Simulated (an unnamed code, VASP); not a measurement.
## Two plane-wave programs on K2S

POSCAR

```
K2S
1.0
    0.0000000000      3.7027568684      3.7027568684
    3.7027568684      0.0000000000      3.7027568684
    3.7027568684      3.7027568684      0.0000000000
S K
1 2
Direct
    0.0000000000      0.0000000000      0.0000000000
    0.2500000000      0.2500000000      0.2500000000
    0.7500000000      0.7500000000      0.7500000000
```

File INCAR.step1:

```
SYSTEM = K2S
PREC = Accurate
ENCUT = 400
EDIFF = 1E-5
ISMEAR = 0
SIGMA = 0.01
LREAL = .FALSE.
LASPH = .TRUE.
NELM = 120
ALGO = Normal
ISIF = 2
LWAVE = .TRUE.
LCHARG = .FALSE.
NBANDS = 19
GGA = PE
GGA_COMPAT = .FALSE.
```

File INCAR.step2:

```
SYSTEM = K2S
PREC = Accurate
ENCUT = 400
EDIFF = 1E-6
ISMEAR = 0
SIGMA = 0.01
LREAL = .FALSE.
LASPH = .TRUE.
NELM = 120
ALGO = Normal
ISIF = 2
LWAVE = .FALSE.
LCHARG = .FALSE.
GGA = PE
LHFCALC = .TRUE.
HFSCREEN = 0.2079
PRECFOCK = Normal
NBANDS = 19
ISTART = 1
GGA_COMPAT = .FALSE.
```

KPOINTS

```
Automatic mesh
0
G
  4 4 4
  0 0 0
```

Input for the unnamed code:

```yaml
crystal:
  lattice:
    - [0.0, 3.7027568684, 3.7027568684]
    - [3.7027568684, 0.0, 3.7027568684]
    - [3.7027568684, 3.7027568684, 0.0]
  atoms:
    - { symbol: S, position: [0.0, 0.0, 0.0] }
    - { symbol: K, position: [0.25, 0.25, 0.25] }
    - { symbol: K, position: [0.75, 0.75, 0.75] }
kpoints:
  mp_grid: { grid: [4, 4, 4] }
hamiltonian:
  xc: hse06
scf:
  occupations: { method: fixed }
  n_extra_bands: 4
output:
  forces: true
  stress: true
  eigenvalues: true
```

Alike in both runs: task single point; functional HSE06; k mesh 4 × 4 × 4; no spin polarisation.

|  | VASP | unnamed code |
| --- | --- | --- |
| version | VASP 6.6.1 | unnamed code |
| potentials or method | VASP PAW PBE potentials, release 64 (S, K_sv) | plane waves, PAW |
| plane-wave cutoff (eV) | 400 | 420 |
| occupations | gaussian, width 0.01 eV | fixed |
| valence electrons in the cell | 24 | 24 |

The unnamed code gave:

| Quantity | Value |
| --- | --- |
| gap on the k mesh at the Fermi level (eV) | 3.31 |
| pressure (GPa) | 0.1 |

Task: Which values does VASP return?

Result: gap on the k mesh at the Fermi level (eV): 3.31; pressure (GPa): 0.2.

The unnamed code's warnings: stress exchange threshold loose, stress scf threshold loose.

Run times:

|  | unnamed code | VASP |
| --- | --- | --- |
| wall time | 13 s | not given |
| run on | 4 threads | 1 core |
| processor | AMD EPYC 7R43 (Zen 3) | Intel Xeon Platinum 8375C (Ice Lake) |
| launch command | `dft run input.yaml --threads 4 --pin off --max-ram 3686MiB --backend cpu --events-out ev --progress --plain --runs-dir out` | `mpirun -np 1 vasp_std > vasp.out` |

Each time is that of a single run on a host shared with other jobs, which can slow it. A time includes anything else that the run computed. The unnamed code was a development build. These times show the scale of the cost.
